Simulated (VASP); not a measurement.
Runs of VASP 6.6.1 on LaN. The structure is that of space group F-43m (No. 216), or close to it. The cells are those of the table. 

```csv
level,cell,k mesh,cutoff (eV),gap on the mesh (eV),pressure (GPa)
PBE,"a = 3.888 Å, angles 60.0°, 2 atoms",6 × 6 × 6,600,(b),5.8
PBE,"a = 4.047 Å, angles 60.0°, 2 atoms",6 × 6 × 6,600,1.15,(a)
PBE,"a = 3.929 Å, angles 60.0°, 2 atoms",6 × 6 × 6,600,1.21,2.6
PBE,"a = 3.969 Å, angles 60.0°, 2 atoms",6 × 6 × 6,600,1.19,-0.2
r2SCAN,"a = 3.963 Å, angles 60.0°, 2 atoms",8 × 8 × 8,660,1.53,-0.2
```

Alike in all rows: task single point; potentials or basis VASP PAW PBE potentials, release 64 (La, N); no spin polarisation; smearing gaussian 0.01 eV.

Problem. Fill in the values left out.

Solution. (a) -4.7; (b) 1.23.

Caveats: the structure was generated, so it needn't be the stable form of LaN; spin-orbit coupling is left out, which moves the levels of the heavy elements; the cell stands under pressure (at least some runs); the cell stands under tension (at least some runs); the PAW data sets were made with another functional, which shifts forces and pressure a little (at least some runs).

A k mesh can miss the band edges, and the runs leave out spin-orbit coupling on La.

Wall times with 2 atoms in the input: PBE single point (4 runs), 17 to 25 s each; r2SCAN single point, 4.4 min. They ran on one MPI rank of Intel Xeon (Emerald Rapids) or Intel Xeon 8481C. Launch command: `mpirun -np 1 vasp_std > vasp.out`. The times give a sense of scale, and aren't a controlled comparison. The hosts were shared with other jobs.
